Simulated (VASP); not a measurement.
Sc, 2 atoms in the cell. It takes space group P6_3/mmc (No. 194, hexagonal). Conventional cell: a = 3.275 Å, b = 3.275 Å, c = 5.106 Å, α = 90.00°, β = 90.00°, γ = 120.00°. Sc (site symmetry -6m2) has 12 Sc at 3.18 to 3.28 Å within 4.2 Å. 

```yaml
Program: VASP 6.6.1
Task: relaxation of cell and atoms
Functional: PBEsol
Potentials_or_basis: VASP PAW PBE potentials, release 64 (Sc_sv)
Cutoff: 600 eV
k_mesh: 16 × 16 × 10
Occupations: fermi-dirac, width 0.1 eV
Spin: no spin polarisation
Target_pressure: 15 GPa
Dipole_correction: no
Further_INCAR_settings: ALGO = Normal; EDIFF = 1e-07; IBRION = 2; EDIFFG = -0.002; NSW = 100; ISIF = 3
```

Potentials or basis: VASP PAW PBE potentials, release 64 (Sc_sv).

The run is started by

```bash
$ cat potpaw_PBE.64/Sc_sv/POTCAR > POTCAR
$ mpirun -np 1 vasp_std > vasp.out
```

Hardware: 1 thread of Oxide Virtual Turin-like Processor, on a shared host.

Q: Estimate the wall time of this run.

A: It took 27 min on 1 thread of Oxide Virtual Turin-like Processor, with other jobs on the host, peak memory 0.26 GiB. Counts: scf iterations 66, k points 180, ion steps 8.
